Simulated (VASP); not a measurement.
Here is a VASP 6.6.1 calculation.

INCAR

```
SYSTEM = LaLu2N3
PREC = Accurate
ENCUT = 600
EDIFF = 1E-6
ISMEAR = 0
SIGMA = 0.1
LREAL = .FALSE.
LASPH = .TRUE.
NELM = 60
ALGO = Normal
ISIF = 3
LWAVE = .FALSE.
LCHARG = .FALSE.
GGA = PE
IBRION = 2
NSW = 100
EDIFFG = -0.01
```

KPOINTS

```
regular mesh
0
G
  12 12 4
  0 0 0
```

POSCAR

```
LaLu2N3
1.0
    3.8152210744      0.0000000000      0.0000000000
   -1.9076105372      3.3040783715      0.0000000000
    0.0000000000      0.0000000000      9.7116044414
La Lu N
1 2 3
Direct
    0.6666666667      0.3333333333      0.0000000000
    0.3333333333      0.6666666667      0.3609776250
    0.3333333333      0.6666666667      0.6390223750
    0.6666666667      0.3333333333      0.5000000000
    0.0000000000      0.0000000000      0.0000000000
    0.0000000000      0.0000000000      0.5000000000
```

Potentials or basis: VASP PAW PBE potentials, release 64 (La, Lu, N).

Launch:

```sh
$ cat potpaw_PBE.64/La/POTCAR potpaw_PBE.64/Lu/POTCAR potpaw_PBE.64/N/POTCAR > POTCAR
$ mpirun -np 1 vasp_std > vasp.out
```

Problem. Predict the relaxed cell.

Solution. a = 3.815 Å, b = 3.815 Å, c = 9.669 Å, α = 90.00°, β = 90.00°, γ = 120.00°.

Problem. What does it give for the relaxed volume?

Solution. 20.31 Å³/atom.

Problem. What does it give for the band gap on the k mesh?

Solution. Zero (bands 38 and 39 overlap by 1.51 eV).

Step by step:
```csv
step,energy change (eV),largest force (eV/Å),pressure (GPa),volume (Å³)
1,0.0000,0.1416,-0.39,122.42
2,-0.0018,0.0236,0.21,121.55
3,-0.0019,0.0081,0.15,121.71
4,-0.0019,0.0165,0.09,121.75
5,-0.0019,0.0129,0.08,121.73
6,-0.0022,0.0084,-0.01,121.84
```

Caveat: spin-orbit coupling is left out, which moves the levels of the heavy elements.

Timing: the PBE cell relaxation behind this (6 atoms in its input) took 41 min of wall time on one MPI rank of AMD EPYC 7R43 (Zen 3). The host was shared with other jobs, which can slow a run.
